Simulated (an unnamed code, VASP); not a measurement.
**Al3GaIr in VASP and in the unnamed code**

INCAR

```
PREC = Accurate ; ENCUT = 600
EDIFF = 1E-6 ; ISMEAR = 0
SIGMA = 0.1 ; LREAL = F
LASPH = T ; NELM = 80
ALGO = Normal ; ISIF = 3
LWAVE = F ; LCHARG = F
GGA = PE ; IBRION = 2
NSW = 90 ; EDIFFG = -0.04
```

Contents of KPOINTS:

```
Automatic mesh
0
Gamma
  6 6 4
```

POSCAR

```
Al3GaIr
1.0
    3.5542161200      0.0000000000      0.0000000000
    0.0000000000      3.5542161200      0.0000000000
    0.0000000000      0.0000000000      6.0590765800
Al Ga Ir
3 1 1
Direct
    0.0000000000      0.0000000000      0.7653791700
    0.0000000000      0.0000000000      0.2346208300
    0.0000000000      0.0000000000      0.5000000000
    0.5000000000      0.5000000000      0.5000000000
    0.5000000000      0.5000000000      0.0000000000
```

Input for the unnamed code:

```yaml
crystal:
  lattice:
    - [3.55421612, 0.0, 0.0]
    - [0.0, 3.55421612, 0.0]
    - [0.0, 0.0, 6.05907658]
  atoms:
    - { symbol: Al, position: [0.0, 0.0, 0.76537917] }
    - { symbol: Al, position: [0.0, 0.0, 0.23462083] }
    - { symbol: Al, position: [0.0, 0.0, 0.5] }
    - { symbol: Ga, position: [0.5, 0.5, 0.5] }
    - { symbol: Ir, position: [0.5, 0.5, 0.0] }
basis:
  ecutwfc: 420
kpoints:
  mp_grid: { grid: [6, 6, 4] }
hamiltonian:
  xc: pbe
scf:
  occupations: { method: gaussian, width: 0.1 }
  lower_state_search: "off"
output:
  forces: true
  stress: true
  eigenvalues: true
relax:
  adjacent_minimum: "off"
  f_tol: 0.04
  max_steps: 70
  cell: { stress_tol: 0.4 }
```

Alike in both runs: task relaxation of cell and atoms; functional PBE; k mesh 6 × 6 × 4; occupations gaussian, width 0.1 eV; no spin polarisation.

```csv
,VASP,unnamed code
version,VASP 6.6.1,unnamed code
potentials or method,"VASP PAW PBE potentials, release 64 (Al, Ga_d, Ir), cutoff 600 eV","scalar-relativistic, plane waves, PAW"
valence electrons in the cell,31,39
```

```tsv
	VASP	unnamed code	unnamed code less VASP
gap on the k mesh at the Fermi level, each at its own relaxed structure (eV)	none	none	-
relaxed volume (Å³/atom)	18.10	18.06	-0.041
relaxed cell length with the largest relative difference (Å)	3.392	3.388	-0.0041
```

A gap of «none» marks a metal or a gap that the smearing closes. VASP's potentials hold 31 valence electrons a cell and the unnamed code's 39, so a difference there can come from the potentials and not from the codes.

Spin-orbit coupling is off throughout. Noted on VASP's run: the volume moved by over 15 %.

Run times:

- unnamed code: 30 s of wall time on 1 thread of an Intel Xeon 6975P-C (Granite Rapids), started by `dft run input.yaml --threads 1 --pin off --max-ram 2560MiB --backend cpu --events-out ev --progress --plain --runs-dir out`.

Each run was timed once on a shared host, so it is rough. The unnamed code's time covers its whole relaxation, of 14 steps. The unnamed code was a development build.
